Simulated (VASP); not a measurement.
# Cs (Pmmm) in VASP: single point with PBEsol+D4

Aim: the single point of Cs with PBEsol+D4.

Program: VASP 6.6.1. These are calculated values, not measurements. Logs are shortened: lines on timing, memory, paths and dates and some standing lists are left out, and cuts for length are marked.

## (1) The cell of the first run

It takes space group Pmmm (No. 47, orthorhombic). The conventional cell has a = 9.000 Å, b = 9.500 Å, c = 10.000 Å, α = 90.00°, β = 90.00°, γ = 90.00°.

## (2) Single point, PBEsol+D4, collinear spin

The input, INCAR:

```
SYSTEM = Cs
ALGO     = Normal         ! electronic algorithm
EDIFF    = 1E-6           ! SCF threshold, eV
ENCUT    = 500            ! plane-wave cutoff, eV
GGA      = PS             ! functional
GGA_COMPAT= .FALSE.      
ISIF     = 2              ! what is computed and relaxed
ISMEAR   = -1             ! smearing method
ISPIN    = 2              ! spin polarisation
IVDW     = 13             ! dispersion correction
LASPH    = .TRUE.         ! aspherical terms in the spheres
LCHARG   = .FALSE.        ! write CHGCAR
LORBIT   = 11             ! projections on sites
LREAL    = .FALSE.        ! projectors in reciprocal space
LWAVE    = .FALSE.        ! write WAVECAR
MAGMOM   = 1              ! initial moments
NBANDS   = 14             ! bands
NELM     = 200            ! most SCF steps
PREC     = Accurate       ! precision mode
SIGMA    = 0.01           ! smearing width, eV
```

The input, KPOINTS:

```
k-points
0
G
  1 1 1
  0 0 0
```

The input, POSCAR:

```
Cs
1.0
    9.0000000000      0.0000000000      0.0000000000
    0.0000000000      9.5000000000      0.0000000000
    0.0000000000      0.0000000000     10.0000000000
Cs
1
Direct
    0.5000000000      0.5000000000      0.5000000000
```

Potentials or basis: VASP PAW PBE potentials, release 64 (Cs_sv).

The run is started by

```bash
cat potpaw_PBE.64/Cs_sv/POTCAR > POTCAR
mpirun -np 1 vasp_gam > vasp.out
```

OUTCAR:

```text
SYSTEM = Cs
   EDIFF = 1E-6
   ENCUT = 500
   GGA = PS
   ISIF = 2
   ISMEAR = -1
   ISPIN = 2
   IVDW = 13
   LASPH = .TRUE.
   LORBIT = 11
   LREAL = .FALSE.
   NELM = 200
   PREC = Accurate

 ion  position               nearest neighbor table
   1  0.500  0.500  0.500-

  LATTYP: Found a simple orthorhombic cell.
 ALAT       =     9.0000000000
 B/A-ratio  =     1.0555555556
 C/A-ratio  =     1.1111111111

  Lattice vectors:

 A1 = (   9.0000000000,   0.0000000000,   0.0000000000)
 A2 = (   0.0000000000,   9.5000000000,   0.0000000000)
 A3 = (   0.0000000000,   0.0000000000,  10.0000000000)

Analysis of symmetry for initial positions (statically):
=====================================================================
 Subroutine PRICEL returns:
 Original cell was already a primitive cell.

 Routine SETGRP: Setting up the symmetry group for a
 simple orthorhombic supercell.

 Subroutine GETGRP returns: Found  8 space group operations
 (whereof  8 operations were pure point group operations)
 out of a pool of  8 trial point group operations.

The static configuration has the point symmetry D_2h.

Analysis of symmetry for dynamics (positions and initial velocities):
=====================================================================
 Subroutine PRICEL returns:
 Original cell was already a primitive cell.

 Routine SETGRP: Setting up the symmetry group for a
 simple orthorhombic supercell.

 Subroutine GETGRP returns: Found  8 space group operations
 (whereof  8 operations were pure point group operations)
 out of a pool of  8 trial point group operations.

The dynamic configuration has the point symmetry D_2h.

Analysis of structural, dynamic, and magnetic symmetry:
=====================================================================
 Subroutine PRICEL returns:
 Original cell was already a primitive cell.

 Routine SETGRP: Setting up the symmetry group for a
 simple orthorhombic supercell.

 Subroutine GETGRP returns: Found  8 space group operations
 (whereof  8 operations were pure point group operations)
 out of a pool of  8 trial point group operations.

The overall configuration has the point symmetry D_2h.

 Subroutine INISYM returns: Found  8 space group operations
 (whereof  8 operations are pure point group operations),
 and found     1 'primitive' translations

----------------------------------------------------------------------------------------

                                     Primitive cell

  volume of cell :     855.0000

  direct lattice vectors                    reciprocal lattice vectors
     9.000000000  0.000000000  0.000000000     0.111111111  0.000000000  0.000000000
     0.000000000  9.500000000  0.000000000     0.000000000  0.105263158  0.000000000
     0.000000000  0.000000000 10.000000000     0.000000000  0.000000000  0.100000000

  length of vectors
     9.000000000  9.500000000 10.000000000     0.111111111  0.105263158  0.100000000

  position of ions in fractional coordinates (direct lattice)
     0.500000000  0.500000000  0.500000000

  ion indices of the primitive-cell ions
   primitive index   ion index
                 1           1

----------------------------------------------------------------------------------------

 KPOINTS: k-points

Automatic generation of k-mesh.
 Grid dimensions read from file:
 generate k-points for:    1    1    1

 Generating k-lattice:

  Cartesian coordinates                     Fractional coordinates (reciprocal lattice)
     0.111111111  0.000000000  0.000000000     1.000000000  0.000000000  0.000000000
     0.000000000  0.105263158  0.000000000     0.000000000  1.000000000  0.000000000
     0.000000000  0.000000000  0.100000000     0.000000000  0.000000000  1.000000000

  Length of vectors
     0.111111111  0.105263158  0.100000000

  Shift w.r.t. Gamma in fractional coordinates (k-lattice)
     0.000000000  0.000000000  0.000000000

 Subroutine IBZKPT returns following result:
 ===========================================

 Found      1 irreducible k-points:

 Following reciprocal coordinates:
            Coordinates               Weight
  0.000000  0.000000  0.000000      1.000000
   k-points           NKPTS =      1   k-points in BZ     NKDIM =      1   number of bands    NBANDS=     14
   number of dos      NEDOS =    301   number of ions     NIONS =      1
   total plane-waves  NPLWV = 392000
   dimension x,y,z NGX =    70 NGY =   70 NGZ =   80
   dimension x,y,z NGXF=   140 NGYF=  140 NGZF=  160
   ions per type =               1
   NGX,Y,Z   is equivalent  to a cutoff of  12.93, 12.25, 13.30 a.u.
   NGXF,Y,Z  is equivalent  to a cutoff of  25.86, 24.50, 26.60 a.u.
 SYSTEM =  Cs
   PREC   = accura    normal or accurate (medium, high low for compatibility)
   ISTART =      0    job   : 0-new  1-cont  2-samecut
   ICHARG =      2    charge: 1-file 2-atom 10-const
   ISPIN  =      2    spin polarized calculation?
   LNONCOLLINEAR =      F non collinear calculations
   LSORBIT =      F    spin-orbit coupling
   LASPH  =      T    aspherical Exc in radial PAW
   ENCUT  =  500.0 eV  36.75 Ry    6.06 a.u.  16.41 17.32 18.23*2*pi/ulx,y,z
   NELM   =    200;   NELMIN=  2; NELMDL= -5     # of ELM steps
   EDIFF  = 0.1E-05   stopping-criterion for ELM
   LREAL  =      F    real-space projection
   EDIFFG = 0.1E-04   stopping-criterion for IOM
   NSW    =      0    number of steps for IOM
   IBRION =     -1    ionic relax: 0-MD 1-quasi-New 2-CG
   NFREE  =      0    steps in history (QN), initial steepest desc. (CG)
   ISIF   =      2    stress and relaxation
   ISYM   =      2    0-nonsym 1-usesym 2-fastsym
   POTIM  = 0.5000    time-step for ionic-motion
   TEBEG  =    0.0;   TEEND  =   0.0 temperature during run
   PSTRESS=    0.0 pullay stress
   NELECT =       9.0000    total number of electrons
   NUPDOWN=      -1.0000    fix difference up-down
   EMIN   =  10.00;   EMAX   =-10.00  energy-range for DOS
   EFERMI =   0.00;   METHOD = LEGACY
   ISMEAR =    -1;   SIGMA  =   0.01  broadening in eV -4-tet -1-fermi 0-gaus
   EFERMI_NEDOS =   21; number of points for ismear=-14 and -15
   IALGO  =     38    algorithm
   IMIX   =      4    mixing-type and parameters
     AMIX     =   0.40;   BMIX     =  1.00
     AMIX_MAG =   1.60;   BMIX_MAG =  1.00
  volume/ion in A,a.u.               =     855.00      5769.82
  Fermi-wavevector in a.u.,A,eV,Ry     =   0.358784  0.678004  1.751428  0.128726
  Thomas-Fermi vector in A             =   1.277235
   LORBIT       =     11    0 simple, 1 ext, 2 COOP (PROOUT), +10 PAW based schemes
   GGA     = PS    functional components
   LHFCALC =     F    Hartree Fock is set to
   AEXX    =    0.0000 exact exchange contribution
   IVDW    =    13    specifies the selected vdW correction
   LEPSILON=     F    determine dielectric tensor
   LRPA    =     F    only Hartree local field effects (RPA)
 spin polarized calculation
  energy-cutoff  :      500.00
  volume of cell :      855.00
 maximum number of plane-waves:     10862
 NGX is ok and might be reduce to    70
   NGX = 33   NGY = 35   NGZ = 37

 number of electron       9.0000000 magnetization       1.0000000

 Free energy of the ion-electron system (eV)
  ---------------------------------------------------
  ext. energy  EPLUGINS =         0.00000000
  ---------------------------------------------------
  free energy    TOTEN  =        -0.35577983 eV

  energy without entropy =       -0.35577983  energy(sigma->0) =       -0.35577983

 E-fermi :  -1.7794     XC(G=0):  -1.2102

 val. band max:       -2.1041383792   @ k =   0.0000   0.0000   0.0000
 cond. band min:      -1.3259989783   @ k =   0.0000   0.0000   0.0000
 fundamental gap:      0.7781394009
 Fermi energy:        -1.7793616501

 spin component 1

 k-point     1 :       0.0000    0.0000    0.0000
  band No.  band energies     occupation
      1     -26.5402      1.00000
      2     -13.3205      1.00000
      3     -13.3142      1.00000
      4     -13.3052      1.00000
      5      -2.1041      1.00000
      6      -0.4613      0.00000
      7      -0.3975      0.00000
      8      -0.2390      0.00000
      9      -0.1273      0.00000
     10       0.0179      0.00000
     11       0.0247      0.00000
     12       0.0433      0.00000
     13       0.0590      0.00000
     14       0.3406      0.00000
 Fermi energy:        -1.7793616501

 spin component 2

 k-point     1 :       0.0000    0.0000    0.0000
  band No.  band energies     occupation
      1     -26.5112      1.00000
      2     -13.2567      1.00000
      3     -13.2489      1.00000
      4     -13.2376      1.00000
      5      -1.3260      0.00000
      6       0.2703      0.00000
      7       0.3191      0.00000
      8       0.4886      0.00000
      9       0.5080      0.00000
     10       0.5217      0.00000
     11       0.7341      0.00000
     12       0.7975      0.00000
     13       0.9056      0.00000
     14       1.9021      0.00000

------------------------ aborting loop because EDIFF is reached ----------------------------------------

  DFT-D4 for vdW energy calculation

  Edisp (eV):   -0.07929

  FORCE on cell =-STRESS in cart. coord.  units (eV):
  Direction    XX          YY          ZZ          XY          YZ          ZX
  --------------------------------------------------------------------------------------
  -------------------------------------------------------------------------------------
  Total      -0.75857    -0.57373    -0.42158    -0.00000     0.00000     0.00000
  in kB      -1.42148    -1.07511    -0.79000    -0.00000     0.00000     0.00000
  external pressure =       -1.10 kB  Pullay stress =        0.00 kB

 VOLUME and BASIS-vectors are now :
 -----------------------------------------------------------------------------
  energy-cutoff  :      500.00
  volume of cell :      855.00
      direct lattice vectors                 reciprocal lattice vectors
     9.000000000  0.000000000  0.000000000     0.111111111  0.000000000  0.000000000
     0.000000000  9.500000000  0.000000000     0.000000000  0.105263158  0.000000000
     0.000000000  0.000000000 10.000000000     0.000000000  0.000000000  0.100000000

 POSITION                                       TOTAL-FORCE (eV/Angst)
 -----------------------------------------------------------------------------------
      4.50000      4.75000      5.00000         0.000000      0.000000      0.000000
 -----------------------------------------------------------------------------------
    total drift:                               -0.000000      0.000000      0.000000

  FREE ENERGIE OF THE ION-ELECTRON SYSTEM (eV)
  ---------------------------------------------------
  free  energy   TOTEN  =        -0.4350677778 eV

  energy  without entropy=       -0.4350677778  energy(sigma->0) =       -0.43506778

 total charge

# of ion       s       p       d       tot
------------------------------------------
    1        1.866   4.677   0.000   6.543

 magnetization (x)

# of ion       s       p       d       tot
------------------------------------------
    1        0.029  -0.014   0.000   0.015
```

Run time: 2.8 min. Hardware: 1 thread of Intel Xeon Platinum 8488C (Sapphire Rapids), shared host; peak memory 1 GiB.

Results:

```yaml
Free_energy: -0.4351 eV
Pressure: -0.1 GPa
Net_moment: 1.00 μB per cell
Valence_electrons_inside_the_program's_atomic_spheres: Cs 6.54
Dispersion_energy_per_atom: -0.079 eV
```

Levels at points of the mesh, in eV from the Fermi level:
Spin up:
```csv
k point,band 3,band 4,band 5,band 6,band 7,band 8
"(0.00, 0.00, 0.00)",-11.53,-11.53,-0.32,1.32,1.38,1.54
```
Spin down:
```
           k point  band 1  band 2  band 3  band 4  band 5  band 6  band 7  band 8
(0.00, 0.00, 0.00)  -24.73  -11.48  -11.47  -11.46    0.45    2.05    2.10    2.27
```

Caveat: the PAW data sets were made with another functional, which shifts forces and pressure a little; spin-orbit coupling is left out, which moves the levels of the heavy elements.
